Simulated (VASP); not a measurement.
# Nb2SiO3 in VASP: notebook

Nb2SiO3 is run at these levels: PBE; tasks: single point, relaxation of cell and atoms.

All numbers are computed with VASP 6.6.1; they aren't measurements. Logs are shortened: lines on timing, memory, paths and dates and some standing lists are left out, and cuts for length are marked.

### 1 The cell of the first run

It takes space group P6/mmm (No. 191, hexagonal). Conventional cell: a = 3.802 Å, b = 3.802 Å, c = 8.755 Å, α = 90.00°, β = 90.00°, γ = 120.00°. Nb (site symmetry 6mm) has 1 O at 1.78 Å within 2.4 Å. Si (site symmetry 6/mmm) has 2 Nb at 2.59 Å within 3.4 Å. O (site symmetry -6m2) has 6 O at 2.20 Å and 6 Nb at 2.83 Å within 2.9 Å. Within 2.4 Å of O (site symmetry 6/mmm) lie 2 Nb at 1.78 Å and 6 O at 2.20 Å.

The cell was built from a structure type or drawn by symmetry, and may not be a known phase.

### 2 Single point, PBE

The input, INCAR:

```
SYSTEM = Nb2SiO3
PREC = Accurate
ENCUT = 600
EDIFF = 1E-6
ISMEAR = 0
SIGMA = 0.15
LREAL = .FALSE.
LASPH = .TRUE.
NELM = 120
ALGO = Normal
ISIF = 2
LWAVE = .FALSE.
LCHARG = .FALSE.
GGA = PE
NBANDS = 33
GGA_COMPAT = .FALSE.
```

The input, KPOINTS:

```
regular mesh
0
G
  4 4 2
  0 0 0
```

The input, POSCAR:

```
Nb2SiO3
1.0
    3.8023915155      0.0000000000      0.0000000000
   -1.9011957578      3.2929676476      0.0000000000
    0.0000000000      0.0000000000      8.7551484753
Nb Si O
2 1 3
Direct
    0.0000000000      0.0000000000      0.7963098210
    0.0000000000      0.0000000000      0.2036901790
    0.0000000000      0.0000000000      0.5000000000
    0.3333333333      0.6666666667      0.0000000000
    0.6666666667      0.3333333333      0.0000000000
    0.0000000000      0.0000000000      0.0000000000
```

Potentials or basis: VASP PAW PBE potentials, release 64 (Nb_sv, Si, O).

Launch:

```sh
> cat potpaw_PBE.64/Nb_sv/POTCAR potpaw_PBE.64/Si/POTCAR potpaw_PBE.64/O/POTCAR > POTCAR
> mpirun -np 1 vasp_std > vasp.out
```

OUTCAR:

```text
SYSTEM = Nb2SiO3
   PREC = Accurate
   ENCUT = 600
   EDIFF = 1E-6
   ISMEAR = 0
   LREAL = .FALSE.
   LASPH = .TRUE.
   NELM = 120
   ISIF = 2
   GGA = PE

 ion  position               nearest neighbor table
   1  0.000  0.000  0.796-   6 1.78   3 2.59
   2  0.000  0.000  0.204-   6 1.78   3 2.59
   3  0.000  0.000  0.500-   1 2.59   2 2.59
   4  0.333  0.667  0.000-
   5  0.667  0.333  0.000-
   6  0.000  0.000  0.000-   1 1.78   2 1.78

  LATTYP: Found a hexagonal cell.
 ALAT       =     3.8023915155
 C/A-ratio  =     2.3025373478

  Lattice vectors:

 A1 = (   3.8023915155,   0.0000000000,   0.0000000000)
 A2 = (  -1.9011957578,   3.2929676476,   0.0000000000)
 A3 = (   0.0000000000,   0.0000000000,   8.7551484753)

Analysis of symmetry for initial positions (statically):
=====================================================================
 Subroutine PRICEL returns:
 Original cell was already a primitive cell.

 Routine SETGRP: Setting up the symmetry group for a
 hexagonal supercell.

 Subroutine GETGRP returns: Found 24 space group operations
 (whereof 24 operations were pure point group operations)
 out of a pool of 24 trial point group operations.

The static configuration has the point symmetry D_6h.

Analysis of symmetry for dynamics (positions and initial velocities):
=====================================================================
 Subroutine PRICEL returns:
 Original cell was already a primitive cell.

 Routine SETGRP: Setting up the symmetry group for a
 hexagonal supercell.

 Subroutine GETGRP returns: Found 24 space group operations
 (whereof 24 operations were pure point group operations)
 out of a pool of 24 trial point group operations.

The dynamic configuration has the point symmetry D_6h.

 Subroutine INISYM returns: Found 24 space group operations
 (whereof 24 operations are pure point group operations),
 and found     1 'primitive' translations

----------------------------------------------------------------------------------------

                                     Primitive cell

  volume of cell :     109.6245

  direct lattice vectors                    reciprocal lattice vectors
     3.802391516  0.000000000  0.000000000     0.262992381  0.151838722  0.000000000
    -1.901195758  3.292967648  0.000000000     0.000000000  0.303677444  0.000000000
     0.000000000  0.000000000  8.755148475     0.000000000  0.000000000  0.114218508

  length of vectors
     3.802391516  3.802391516  8.755148475     0.303677444  0.303677444  0.114218508

  position of ions in fractional coordinates (direct lattice)
     0.000000000  0.000000000  0.796309821
     0.000000000  0.000000000  0.203690179
     0.000000000  0.000000000  0.500000000
     0.333333333  0.666666667  0.000000000
     0.666666667  0.333333333  0.000000000
     0.000000000  0.000000000  0.000000000

  ion indices of the primitive-cell ions
   primitive index   ion index
                 1           1
                 2           2
                 3           3
                 4           4
                 5           5
                 6           6

----------------------------------------------------------------------------------------

 KPOINTS: regular mesh

Automatic generation of k-mesh.
 Grid dimensions read from file:
 generate k-points for:    4    4    2

 Generating k-lattice:

  Cartesian coordinates                     Fractional coordinates (reciprocal lattice)
     0.065748095  0.037959681  0.000000000     0.250000000  0.000000000  0.000000000
     0.000000000  0.075919361  0.000000000     0.000000000  0.250000000  0.000000000
     0.000000000  0.000000000  0.057109254     0.000000000  0.000000000  0.500000000

  Length of vectors
     0.075919361  0.075919361  0.057109254

  Shift w.r.t. Gamma in fractional coordinates (k-lattice)
     0.000000000  0.000000000  0.000000000

 Subroutine IBZKPT returns following result:
 ===========================================

 Found      8 irreducible k-points:

 Following reciprocal coordinates:
            Coordinates               Weight
  0.000000  0.000000  0.000000      1.000000
  0.250000  0.000000  0.000000      6.000000
  0.500000  0.000000  0.000000      3.000000
  0.250000  0.250000  0.000000      6.000000
  0.000000  0.000000  0.500000      1.000000
  0.250000  0.000000  0.500000      6.000000
  0.500000  0.000000  0.500000      3.000000
  0.250000  0.250000  0.500000      6.000000
   k-points           NKPTS =      8   k-points in BZ     NKDIM =      8   number of bands    NBANDS=     33
   number of dos      NEDOS =    301   number of ions     NIONS =      6
   total plane-waves  NPLWV =  63000
   dimension x,y,z NGX =    30 NGY =   30 NGZ =   70
   dimension x,y,z NGXF=    60 NGYF=   60 NGZF=  140
   ions per type =               2   1   3
   NGX,Y,Z   is equivalent  to a cutoff of  13.12, 13.12, 13.29 a.u.
   NGXF,Y,Z  is equivalent  to a cutoff of  26.23, 26.23, 26.58 a.u.
 SYSTEM =  Nb2SiO3
   PREC   = accura    normal or accurate (medium, high low for compatibility)
   ISTART =      0    job   : 0-new  1-cont  2-samecut
   ICHARG =      2    charge: 1-file 2-atom 10-const
   ISPIN  =      1    spin polarized calculation?
   LNONCOLLINEAR =      F non collinear calculations
   LSORBIT =      F    spin-orbit coupling
   LASPH  =      T    aspherical Exc in radial PAW
   ENCUT  =  600.0 eV  44.10 Ry    6.64 a.u.   7.59  7.59 17.49*2*pi/ulx,y,z
   NELM   =    120;   NELMIN=  2; NELMDL= -5     # of ELM steps
   EDIFF  = 0.1E-05   stopping-criterion for ELM
   LREAL  =      F    real-space projection
   EDIFFG = 0.1E-04   stopping-criterion for IOM
   NSW    =      0    number of steps for IOM
   IBRION =     -1    ionic relax: 0-MD 1-quasi-New 2-CG
   NFREE  =      0    steps in history (QN), initial steepest desc. (CG)
   ISIF   =      2    stress and relaxation
   ISYM   =      2    0-nonsym 1-usesym 2-fastsym
   POTIM  = 0.5000    time-step for ionic-motion
   TEBEG  =    0.0;   TEEND  =   0.0 temperature during run
   PSTRESS=    0.0 pullay stress
   NELECT =      48.0000    total number of electrons
   NUPDOWN=      -1.0000    fix difference up-down
   EMIN   =  10.00;   EMAX   =-10.00  energy-range for DOS
   EFERMI =   0.00;   METHOD = LEGACY
   ISMEAR =     0;   SIGMA  =   0.15  broadening in eV -4-tet -1-fermi 0-gaus
   EFERMI_NEDOS =   21; number of points for ismear=-14 and -15
   IALGO  =     38    algorithm
   IMIX   =      4    mixing-type and parameters
     AMIX     =   0.40;   BMIX     =  1.00
     AMIX_MAG =   1.60;   BMIX_MAG =  1.00
  volume/ion in A,a.u.               =      18.27       123.30
  Fermi-wavevector in a.u.,A,eV,Ry     =   1.243138  2.349190 21.026332  1.545392
  Thomas-Fermi vector in A             =   2.377462
   LORBIT       =      0    0 simple, 1 ext, 2 COOP (PROOUT), +10 PAW based schemes
   GGA     = PE    functional components
   LHFCALC =     F    Hartree Fock is set to
   AEXX    =    0.0000 exact exchange contribution
   IVDW    =     0    specifies the selected vdW correction
   LEPSILON=     F    determine dielectric tensor
   LRPA    =     F    only Hartree local field effects (RPA)
 non-spin polarized calculation
 Gauss-broadening in eV      SIGMA  =   0.15
  energy-cutoff  :      600.00
  volume of cell :      109.62
 maximum number of plane-waves:      3689
   NGX = 15   NGY = 15   NGZ = 35

 number of electron      48.0000005 magnetization

 Free energy of the ion-electron system (eV)
  ---------------------------------------------------
  ext. energy  EPLUGINS =         0.00000000
  ---------------------------------------------------
  free energy    TOTEN  =       -34.38061530 eV

  energy without entropy =      -34.31422585  energy(sigma->0) =      -34.34742058

 E-fermi :   4.7597     XC(G=0):  -9.9181

 val. band max:        4.7498400080   @ k =   0.2500   0.0000   0.5000
 cond. band min:       4.8688703129   @ k =   0.2500   0.2500   0.0000
 fundamental gap:      0.1190303049
 Fermi energy:         4.7597049148

 k-point     1 :       0.0000    0.0000    0.0000
  band No.  band energies     occupation
      1     -51.3152      2.00000
      2     -51.3078      2.00000
      3     -27.9137      2.00000
      4     -27.5853      2.00000
      5     -27.2592      2.00000
      6     -27.2592      2.00000
[... 25 lines left out ...]
     32       6.4978      0.00000
     33       8.8150      0.00000

 k-point     2 :       0.2500    0.0000    0.0000
  band No.  band energies     occupation
      1     -51.3130      2.00000
      2     -51.3056      2.00000
      3     -27.9046      2.00000
      4     -27.5813      2.00000
      5     -27.2940      2.00000
      6     -27.2799      2.00000
[... 25 lines left out ...]
     32       6.9816      0.00000
     33       7.9929      0.00000

 k-point     3 :       0.5000    0.0000    0.0000
  band No.  band energies     occupation
      1     -51.3107      2.00000
      2     -51.3034      2.00000
      3     -27.8956      2.00000
      4     -27.5773      2.00000
      5     -27.3285      2.00000
      6     -27.3124      2.00000
[... 25 lines left out ...]
     32       7.5830      0.00000
     33       8.7295      0.00000

 k-point     4 :       0.2500    0.2500    0.0000
  band No.  band energies     occupation
      1     -51.3107      2.00000
      2     -51.3034      2.00000
      3     -27.8956      2.00000
      4     -27.5773      2.00000
      5     -27.3155      2.00000
      6     -27.3002      2.00000
[... 25 lines left out ...]
     32       7.7580      0.00000
     33       7.8025      0.00000

 k-point     5 :       0.0000    0.0000    0.5000
  band No.  band energies     occupation
      1     -51.3152      2.00000
      2     -51.3078      2.00000
      3     -27.9123      2.00000
      4     -27.5870      2.00000
      5     -27.2592      2.00000
      6     -27.2592      2.00000
[... 25 lines left out ...]
     32       7.1647      0.00000
     33       8.6603      0.00000

 k-point     6 :       0.2500    0.0000    0.5000
  band No.  band energies     occupation
      1     -51.3129      2.00000
      2     -51.3056      2.00000
      3     -27.9033      2.00000
      4     -27.5829      2.00000
      5     -27.2940      2.00000
      6     -27.2799      2.00000
[... 25 lines left out ...]
     32       6.9996      0.00000
     33       7.0342      0.00000

 k-point     7 :       0.5000    0.0000    0.5000
  band No.  band energies     occupation
      1     -51.3107      2.00000
      2     -51.3034      2.00000
      3     -27.8942      2.00000
      4     -27.5788      2.00000
      5     -27.3285      2.00000
      6     -27.3124      2.00000
[... 25 lines left out ...]
     32       7.6927      0.00000
     33       7.7634      0.00000

 k-point     8 :       0.2500    0.2500    0.5000
  band No.  band energies     occupation
      1     -51.3107      2.00000
      2     -51.3034      2.00000
      3     -27.8942      2.00000
      4     -27.5788      2.00000
      5     -27.3155      2.00000
      6     -27.3002      2.00000
[... 25 lines left out ...]
     32       6.9020      0.00000
     33       7.4809      0.00000

------------------------ aborting loop because EDIFF is reached ----------------------------------------

  FORCE on cell =-STRESS in cart. coord.  units (eV):
  Direction    XX          YY          ZZ          XY          YZ          ZX
  --------------------------------------------------------------------------------------
  -------------------------------------------------------------------------------------
  Total       -0.1340753     -0.1340753      0.0667425      0.0000000      0.0000000     -0.0000000
  in kB       -1.9595284     -1.9595284      0.9754503      0.0000000      0.0000000     -0.0000000
  external PRESSURE =      -0.9812022 kB  Pullay stress =       0.0000000 kB

 VOLUME and BASIS-vectors are now :
 -----------------------------------------------------------------------------
  energy-cutoff  :      600.00
  volume of cell :      109.62
      direct lattice vectors                 reciprocal lattice vectors
     3.802391516  0.000000000  0.000000000     0.262992381  0.151838722  0.000000000
    -1.901195758  3.292967648  0.000000000     0.000000000  0.303677444  0.000000000
     0.000000000  0.000000000  8.755148475     0.000000000  0.000000000  0.114218508

 POSITION                                       TOTAL-FORCE (eV/Angst)
 -----------------------------------------------------------------------------------
      0.00000      0.00000      6.97181         0.000000     -0.000000      0.010056
      0.00000      0.00000      1.78334         0.000000      0.000000     -0.010056
      0.00000      0.00000      4.37757         0.000000      0.000000     -0.000000
     -0.00000      2.19531      0.00000        -0.000000     -0.000000      0.000000
      1.90120      1.09766      0.00000         0.000000      0.000000     -0.000000
      0.00000      0.00000      0.00000         0.000000      0.000000     -0.000000
 -----------------------------------------------------------------------------------
    total drift:                               -0.000000      0.000000      0.000000

  FREE ENERGIE OF THE ION-ELECTRON SYSTEM (eV)
  ---------------------------------------------------
  free  energy   TOTEN  =       -34.3806153047 eV

  energy  without entropy=      -34.3142258527  energy(sigma->0) =      -34.34742058
```

It took 75 s on 1 thread of Intel Xeon 8259CL, shared host; peak memory 0.24 GiB.

Results:

* Free energy: -34.3806 eV
* Pressure: -0.1 GPa
* Largest force: 0.010 eV/Å
* Band gap on the k mesh: zero (bands 24 and 25 overlap by 0.61 eV)

Forces in eV/Å, atoms in the order of the input:
```
Nb   0.000  0.000  0.010
Nb   0.000  0.000 -0.010
Si   0.000  0.000  0.000
O    0.000  0.000  0.000
O    0.000  0.000  0.000
O    0.000  0.000  0.000
```

Stress tensor (GPa, compression positive):
```
-0.20  0.00  0.00
 0.00 -0.20  0.00
 0.00  0.00  0.10
```

Levels at points of the mesh, in eV from the Fermi level:
| k point | band 21 | band 22 | band 23 | band 24 | band 25 | band 26 | band 27 | band 28 |
| --- | --- | --- | --- | --- | --- | --- | --- | --- |
| (0.00, 0.00, 0.00) | -1.61 | -0.10 | -0.10 | 0.39 | 0.39 | 0.52 | 0.52 | 0.88 |
| (0.50, 0.00, 0.00) | -0.84 | -0.49 | -0.46 | -0.30 | -0.22 | 0.27 | 0.69 | 0.92 |
| (0.00, 0.00, 0.50) | -1.08 | -0.12 | -0.12 | 0.21 | 0.21 | 0.41 | 0.41 | 0.71 |
| (0.50, 0.00, 0.50) | -1.37 | -0.63 | -0.47 | -0.22 | -0.20 | 0.42 | 0.53 | 1.28 |

Caveat: the k points lie up to 0.48 Å⁻¹ apart, too coarse for converged energies and pressures of a metal.

(Continued in part 2 of 2.)
